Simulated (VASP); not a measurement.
# In (Fm-3m) in VASP: notebook

The runs below take In through single point, relaxation of cell and atoms, with PBEsol.

All numbers are computed with VASP 6.6.1; they aren't measurements. Logs are shortened: lines on timing, memory, paths and dates and some standing lists are left out, and cuts for length are marked.

**1. The cell of the first run**

Symmetry: Fm-3m, No. 225, cubic system. The conventional cell has a = 4.471 Å, b = 4.471 Å, c = 4.471 Å, α = 90.00°, β = 90.00°, γ = 90.00°. Within 4.2 Å of In (site symmetry m-3m) lie 12 In at 3.16 Å.

**2. Single point, PBEsol**

The input, INCAR:

```
ALGO     = Fast           # electronic algorithm
EDIFF    = 1E-7           # SCF threshold, eV
ENCUT    = 520            # plane-wave cutoff, eV
GGA      = PS             # functional
ISIF     = 2              # what is computed and relaxed
ISMEAR   = 0              # smearing method
LASPH    = T              # aspherical terms in the spheres
LCHARG   = F              # write CHGCAR
LREAL    = F              # projectors in reciprocal space
LWAVE    = F              # write WAVECAR
NBANDS   = 12             # bands
NELM     = 80             # most SCF steps
PREC     = Accurate       # precision mode
SIGMA    = 0.1            # smearing width, eV
```

The input, KPOINTS:

```
k-points
0
Gamma
  8 8 8
```

The input, POSCAR:

```
In
1.0
    0.0000000000      2.2355732838      2.2355732838
    2.2355732838      0.0000000000      2.2355732838
    2.2355732838      2.2355732838      0.0000000000
In
1
Direct
    0.0000000000      0.0000000000      0.0000000000
```

Potentials or basis: VASP PAW PBE potentials, release 64 (In_d).

Started as:

```bash
> cat potpaw_PBE.64/In_d/POTCAR > POTCAR
> mpirun -np 1 vasp_std > vasp.out
```

OUTCAR:

```text
EDIFF = 1E-7
   ENCUT = 520
   GGA = PS
   ISIF = 2
   ISMEAR = 0
   LASPH = T
   LREAL = F
   NELM = 80
   PREC = Accurate

 ion  position               nearest neighbor table
   1  0.000  0.000  0.000-

  LATTYP: Found a face centered cubic cell.
 ALAT       =     4.4711465676

  Lattice vectors:

 A1 = (   0.0000000000,   2.2355732838,   2.2355732838)
 A2 = (   2.2355732838,   0.0000000000,   2.2355732838)
 A3 = (   2.2355732838,   2.2355732838,   0.0000000000)

Analysis of symmetry for initial positions (statically):
=====================================================================
 Subroutine PRICEL returns:
 Original cell was already a primitive cell.

 Routine SETGRP: Setting up the symmetry group for a
 face centered cubic supercell.

 Subroutine GETGRP returns: Found 48 space group operations
[... 9 lines left out ...]

 Routine SETGRP: Setting up the symmetry group for a
 face centered cubic supercell.

 Subroutine GETGRP returns: Found 48 space group operations
[... 11 lines left out ...]
                                     Primitive cell

  volume of cell :      22.3458

  direct lattice vectors                    reciprocal lattice vectors
     0.000000000  2.235573284  2.235573284    -0.223656278  0.223656278  0.223656278
     2.235573284  0.000000000  2.235573284     0.223656278 -0.223656278  0.223656278
     2.235573284  2.235573284  0.000000000     0.223656278  0.223656278 -0.223656278

  length of vectors
     3.161578058  3.161578058  3.161578058     0.387384037  0.387384037  0.387384037

  position of ions in fractional coordinates (direct lattice)
     0.000000000  0.000000000  0.000000000

  ion indices of the primitive-cell ions
   primitive index   ion index
                 1           1

----------------------------------------------------------------------------------------

 KPOINTS: k-points

Automatic generation of k-mesh.
 Grid dimensions read from file:
 generate k-points for:    8    8    8

 Generating k-lattice:

  Cartesian coordinates                     Fractional coordinates (reciprocal lattice)
    -0.027957035  0.027957035  0.027957035     0.125000000  0.000000000  0.000000000
     0.027957035 -0.027957035  0.027957035     0.000000000  0.125000000  0.000000000
     0.027957035  0.027957035 -0.027957035     0.000000000  0.000000000  0.125000000

  Length of vectors
     0.048423005  0.048423005  0.048423005

  Shift w.r.t. Gamma in fractional coordinates (k-lattice)
     0.000000000  0.000000000  0.000000000

 Subroutine IBZKPT returns following result:
 ===========================================

 Found     29 irreducible k-points:

 Following reciprocal coordinates:
            Coordinates               Weight
  0.000000  0.000000  0.000000      1.000000
  0.125000  0.000000  0.000000      8.000000
  0.250000  0.000000  0.000000      8.000000
  0.375000  0.000000  0.000000      8.000000
  0.500000  0.000000  0.000000      4.000000
  0.125000  0.125000  0.000000      6.000000
[... 16 lines left out ...]
  0.500000  0.250000  0.125000     48.000000
 -0.375000  0.250000  0.125000     24.000000
 [... further k-points ...]
   k-points           NKPTS =     29   k-points in BZ     NKDIM =     29   number of bands    NBANDS=     12
   number of dos      NEDOS =    301   number of ions     NIONS =      1
   total plane-waves  NPLWV =  13824
   dimension x,y,z NGX =    24 NGY =   24 NGZ =   24
   dimension x,y,z NGXF=    48 NGYF=   48 NGZF=   48
   ions per type =               1
   NGX,Y,Z   is equivalent  to a cutoff of  12.62, 12.62, 12.62 a.u.
   NGXF,Y,Z  is equivalent  to a cutoff of  25.24, 25.24, 25.24 a.u.
 SYSTEM =  unknown system
   PREC   = accura    normal or accurate (medium, high low for compatibility)
   ISTART =      0    job   : 0-new  1-cont  2-samecut
   ICHARG =      2    charge: 1-file 2-atom 10-const
   ISPIN  =      1    spin polarized calculation?
   LNONCOLLINEAR =      F non collinear calculations
   LSORBIT =      F    spin-orbit coupling
   LASPH  =      T    aspherical Exc in radial PAW
   ENCUT  =  520.0 eV  38.22 Ry    6.18 a.u.   5.88  5.88  5.88*2*pi/ulx,y,z
   NELM   =     80;   NELMIN=  2; NELMDL= -5     # of ELM steps
   EDIFF  = 0.1E-06   stopping-criterion for ELM
   LREAL  =      F    real-space projection
   EDIFFG = 0.1E-05   stopping-criterion for IOM
   NSW    =      0    number of steps for IOM
   IBRION =     -1    ionic relax: 0-MD 1-quasi-New 2-CG
   NFREE  =      0    steps in history (QN), initial steepest desc. (CG)
   ISIF   =      2    stress and relaxation
   ISYM   =      2    0-nonsym 1-usesym 2-fastsym
   POTIM  = 0.5000    time-step for ionic-motion
   TEBEG  =    0.0;   TEEND  =   0.0 temperature during run
   PSTRESS=    0.0 pullay stress
   NELECT =      13.0000    total number of electrons
   NUPDOWN=      -1.0000    fix difference up-down
   EMIN   =  10.00;   EMAX   =-10.00  energy-range for DOS
   EFERMI =   0.00;   METHOD = LEGACY
   ISMEAR =     0;   SIGMA  =   0.10  broadening in eV -4-tet -1-fermi 0-gaus
   EFERMI_NEDOS =   21; number of points for ismear=-14 and -15
   IALGO  =     68    algorithm
   IMIX   =      4    mixing-type and parameters
     AMIX     =   0.40;   BMIX     =  1.00
     AMIX_MAG =   1.60;   BMIX_MAG =  1.00
  volume/ion in A,a.u.               =      22.35       150.80
  Fermi-wavevector in a.u.,A,eV,Ry     =   1.366649  2.582592 25.412008  1.867730
  Thomas-Fermi vector in A             =   2.492771
   LORBIT       =      0    0 simple, 1 ext, 2 COOP (PROOUT), +10 PAW based schemes
   GGA     = PS    functional components
   LHFCALC =     F    Hartree Fock is set to
   AEXX    =    0.0000 exact exchange contribution
   IVDW    =     0    specifies the selected vdW correction
   LEPSILON=     F    determine dielectric tensor
   LRPA    =     F    only Hartree local field effects (RPA)
 non-spin polarized calculation
 RMM-DIIS sequential band-by-band and
 Gauss-broadening in eV      SIGMA  =   0.10
  energy-cutoff  :      520.00
  volume of cell :       22.35
 maximum number of plane-waves:       620
   NGX = 11   NGY = 11   NGZ = 11

 number of electron      13.0000004 magnetization

 Free energy of the ion-electron system (eV)
  ---------------------------------------------------
  ext. energy  EPLUGINS =         0.00000000
  ---------------------------------------------------
  free energy    TOTEN  =        -2.88160354 eV

  energy without entropy =       -2.87824545  energy(sigma->0) =       -2.87992449

 E-fermi :   9.4835     XC(G=0): -11.1787

 val. band max:        9.3978664581   @ k =   0.5000   0.3750   0.0000
 cond. band min:       9.5932593905   @ k =   0.5000   0.2500   0.1250
 fundamental gap:      0.1953929324
 Fermi energy:         9.4834671982

 k-point     1 :       0.0000    0.0000    0.0000
  band No.  band energies     occupation
      1      -5.4650      2.00000
      2      -5.4650      2.00000
      3      -5.4650      2.00000
      4      -5.1992      2.00000
      5      -5.1992      2.00000
      6      -1.4511      2.00000
      7      21.1056      0.00000
      8      21.2895      0.00000
      9      21.2895      0.00000
     10      21.2895      0.00000
     11      24.6979      0.00000
     12      24.6979      0.00000

 k-point     2 :       0.1250    0.0000    0.0000
  band No.  band energies     occupation
      1      -5.4772      2.00000
      2      -5.4293      2.00000
      3      -5.4293      2.00000
      4      -5.2014      2.00000
      5      -5.2014      2.00000
      6      -1.0614      2.00000
      7      17.5499      0.00000
      8      20.7047      0.00000
      9      20.7047      0.00000
     10      21.1599      0.00000
     11      25.6107      0.00000
     12      25.7281      0.00000

 k-point     3 :       0.2500    0.0000    0.0000
  band No.  band energies     occupation
      1      -5.5232      2.00000
      2      -5.4021      2.00000
      3      -5.4021      2.00000
      4      -5.1446      2.00000
      5      -5.1446      2.00000
      6       0.1390      2.00000
      7      12.8483      0.00000
      8      19.7881      0.00000
      9      19.7881      0.00000
     10      21.0075      0.00000
     11      24.7295      0.00000
     12      24.7366      0.00000

 k-point     4 :       0.3750    0.0000    0.0000
  band No.  band energies     occupation
      1      -5.5853      2.00000
      2      -5.4342      2.00000
      3      -5.4342      2.00000
      4      -5.0240      2.00000
      5      -5.0240      2.00000
      6       2.1753      2.00000
      7       8.6140      2.00000
      8      19.0989      0.00000
      9      19.0989      0.00000
     10      20.6101      0.00000
     11      23.4546      0.00000
     12      23.4551      0.00000

 k-point     5 :       0.5000    0.0000    0.0000
  band No.  band energies     occupation
      1      -5.6143      2.00000
      2      -5.4536      2.00000
      3      -5.4536      2.00000
      4      -4.9664      2.00000
      5      -4.9664      2.00000
      6       4.8894      2.00000
      7       5.1575      2.00000
      8      18.8393      0.00000
      9      18.8393      0.00000
     10      20.4011      0.00000
     11      23.0283      0.00000
     12      23.0283      0.00000
[... 228 lines left out ...]
      1      -5.8111      2.00000
      2      -5.6942      2.00000
      3      -4.9825      2.00000
      4      -4.9071      2.00000
      5      -4.9071      2.00000
      6       6.5190      2.00000
      7       7.5215      2.00000
      8      13.6561      0.00000
      9      13.6561      0.00000
     10      17.5639      0.00000
     11      17.6223      0.00000
     12      32.1507      0.00000

 k-point    22 :       0.3750    0.2500    0.1250
  band No.  band energies     occupation
      1      -5.5659      2.00000
      2      -5.4048      2.00000
      3      -5.2925      2.00000
      4      -5.2072      2.00000
      5      -5.0629      2.00000
      6       1.2111      2.00000
      7      13.5835      0.00000
      8      13.8565      0.00000
      9      17.7625      0.00000
     10      21.5753      0.00000
     11      21.5929      0.00000
     12      25.8241      0.00000

 k-point    23 :       0.5000    0.2500    0.1250
  band No.  band energies     occupation
      1      -5.5354      2.00000
      2      -5.4589      2.00000
      3      -5.2901      2.00000
      4      -5.1511      2.00000
      5      -5.0163      2.00000
      6       3.2346      2.00000
      7       9.5933      0.12050
      8      13.4928      0.00000
      9      15.7742      0.00000
     10      21.1264      0.00000
     11      23.8452      0.00000
     12      25.8537      0.00000

 k-point    24 :      -0.3750    0.2500    0.1250
  band No.  band energies     occupation
      1      -5.5028      2.00000
      2      -5.5016      2.00000
      3      -5.2601      2.00000
      4      -5.1734      2.00000
      5      -4.9808      2.00000
      6       5.7258      2.00000
      7       6.3929      2.00000
      8      13.7140      0.00000
      9      14.7817      0.00000
     10      20.9492      0.00000
     11      23.8220      0.00000
     12      28.9853      0.00000

 [... further k-points ...]
[... 5 lines left out ...]
  --------------------------------------------------------------------------------------
  -------------------------------------------------------------------------------------
  Total        1.2286924      1.2286924      1.2286924      0.0000000      0.0000000     -0.0000000
  in kB       88.0961711     88.0961711     88.0961711      0.0000000      0.0000000     -0.0000000
  external PRESSURE =      88.0961711 kB  Pullay stress =       0.0000000 kB

 VOLUME and BASIS-vectors are now :
 -----------------------------------------------------------------------------
  energy-cutoff  :      520.00
  volume of cell :       22.35
      direct lattice vectors                 reciprocal lattice vectors
     0.000000000  2.235573284  2.235573284    -0.223656278  0.223656278  0.223656278
     2.235573284  0.000000000  2.235573284     0.223656278 -0.223656278  0.223656278
     2.235573284  2.235573284  0.000000000     0.223656278  0.223656278 -0.223656278

 POSITION                                       TOTAL-FORCE (eV/Angst)
 -----------------------------------------------------------------------------------
      0.00000      0.00000      0.00000         0.000000      0.000000      0.000000
 -----------------------------------------------------------------------------------
    total drift:                               -0.000000     -0.000000     -0.000000

  FREE ENERGIE OF THE ION-ELECTRON SYSTEM (eV)
  ---------------------------------------------------
  free  energy   TOTEN  =        -2.8816035364 eV

  energy  without entropy=       -2.8782454524  energy(sigma->0) =       -2.87992449
```

It took 7.1 s on 1 thread of AMD EPYC 7R13 (Zen 3), shared host; peak memory 0.11 GiB.

What came out:

| Quantity | Value |
| --- | --- |
| Free energy | -2.8816 eV |
| Pressure | 8.8 GPa |

Levels at points of the mesh, in eV from the Fermi level:
```csv
k point,band 3,band 4,band 5,band 6,band 7,band 8,band 9,band 10
"(0.00, 0.00, 0.00)",-14.95,-14.68,-14.68,-10.93,11.62,11.81,11.81,11.81
"(0.50, 0.00, 0.00)",-14.94,-14.45,-14.45,-4.59,-4.33,9.36,9.36,10.92
"(0.50, 0.50, 0.00)",-14.47,-14.39,-14.39,-2.96,-1.96,4.17,4.17,8.08
```

Caveat: the PAW data sets were made with another functional, which shifts forces and pressure a little; spin-orbit coupling is left out, which moves the levels of the heavy elements.

[end of part 1 of 2]
